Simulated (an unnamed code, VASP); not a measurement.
**One calculation of B16WN18, two programs**

The input INCAR:

```
SYSTEM = B16WN18
PREC = Accurate ; ENCUT = 520
EDIFF = 1E-6 ; ISMEAR = -1
SIGMA = 0.01 ; LREAL = Auto
LASPH = .TRUE. ; NELM = 120
ALGO = Normal ; ISIF = 2
LWAVE = .FALSE. ; LCHARG = .FALSE.
GGA = PE ; NBANDS = 99
GGA_COMPAT = .FALSE.
```

Contents of KPOINTS:

```
Automatic mesh
0
G
  1 1 1
  0 0 0
```

POSCAR

```
B16WN18
1.0
    7.4650312844      0.0000000000      0.0000000000
   -3.7325156422      6.4649067324      0.0000000000
    0.0000000000      0.0000000000      6.4954828762
B W N
16 1 18
Direct
    0.1601975572      0.2589982026      0.2360086147
    0.1601827045      0.5900433202      0.2551311242
    0.1438231517      0.4164155696      0.7413965900
    0.1591620796      0.9205812915      0.2258366027
    0.1585319752      0.7447107352      0.7557912263
    0.4980128689      0.2588676939      0.2469832659
    0.5061354727      0.0513019476      0.6821532081
    0.4949340892      0.5900812858      0.2667585230
    0.4948982421      0.9230987763      0.2429330021
    0.4931655572      0.7217559769      0.7658779507
    0.8287022217      0.2576814807      0.2482904910
    0.8284810194      0.0616254069      0.7560577928
    0.8279551709      0.5903560609      0.2609992957
    0.8158305990      0.4023151917      0.7554714792
    0.8278575278      0.9230880315      0.2574141431
    0.8307409905      0.7295271910      0.8092033780
    0.3103884336      0.2095417270      0.8258755667
    0.0501648964      0.1958826188      0.7586900315
    0.2750779911      0.1493579922      0.1846788258
    0.0379157474      0.5241834662      0.7226303278
    0.2713006173      0.4786699104      0.2606856813
    0.0607680580      0.8578224588      0.8145113963
    0.2719599066      0.8131560095      0.2414853935
    0.3996904883      0.1550082885      0.5971562141
    0.6063958165      0.1459867985      0.2346502132
    0.3590974252      0.4991186598      0.7788883319
    0.6051690069      0.4791889010      0.2716505485
    0.3859312535      0.8373665669      0.7338957613
    0.6048921959      0.8126624739      0.2620011841
    0.7202485461      0.1741505963      0.7269447270
    0.9393250129      0.1461619507      0.2490856514
    0.7099805085      0.5020372530      0.8220109136
    0.9385458029      0.4795500572      0.2515480697
    0.7171452678      0.8392343580      0.7796879517
    0.9399856541      0.8140368476      0.2609717244
```

Input for the unnamed code:

```yaml
crystal:
  checkpoint: "../q0.relax.run"
  host: checkpoint
basis:
  ecutwfc: 420
  xc_grid: 2
hamiltonian:
  xc: pbe
  pseudopotentials: { kind: paw, paw: { folder: soft_1 } }
kpoints:
  mp_grid: { grid: [1, 1, 1] }
scf:
  occupations: { method: fermi_dirac, width: 0.01 }
  max_iter: 60
output:
  forces: true
  eigenvalues: true
  charged_corrections:
    epsilon: [4.79, 4.79, 2.78]
    static_epsilon: [6.54, 6.54, 3.31]
    defect_position: [0.388889, 0.277778, 0.75]
checkpoint:
  read: "../q0.relax.run"
  write: "../q0.s2.run"
  compress: false
  write_wavefunctions: false
  write_every: 100000
```

Alike in both runs: task single point; functional PBE; k mesh 1 × 1 × 1; occupations fermi-dirac, width 0.01 eV; no spin polarisation.

```csv
,VASP,unnamed code
version,VASP 6.6.1,unnamed code
potentials or method,"VASP PAW PBE potentials, release 64 (B, W_sv, N)",plane-wave PAW DFT
plane-wave cutoff (eV),520,420
valence electrons in the cell,152,152
```

The unnamed code gave:

```
gap on the k mesh at the Fermi level (eV) : 1.16
rms of the force components (eV/Å)        : 0.295
```

What did VASP give for the same quantities?

gap on the k mesh at the Fermi level (eV): 1.16; rms of the force components (eV/Å): 0.286.

The functional is the same, so the differences come from potentials, cutoffs and numerics.

Neither program's run includes spin-orbit coupling.

Time and hardware:

|  | unnamed code | VASP |
| --- | --- | --- |
| wall time | 15 s | not given |
| run on | 2 threads | 1 core |
| processor | AMD EPYC 7R13 (Zen 3) | Intel Xeon 6975P-C (Granite Rapids) |
| GPUs | 1 NVIDIA H100 GPU | none |
| launch command | not recorded | `mpirun -np 1 vasp_gam > vasp.out` |

Each run was timed once on a shared host, so it is rough. A time includes anything else that the run computed. The unnamed code was a development build. These times show the scale of the cost.
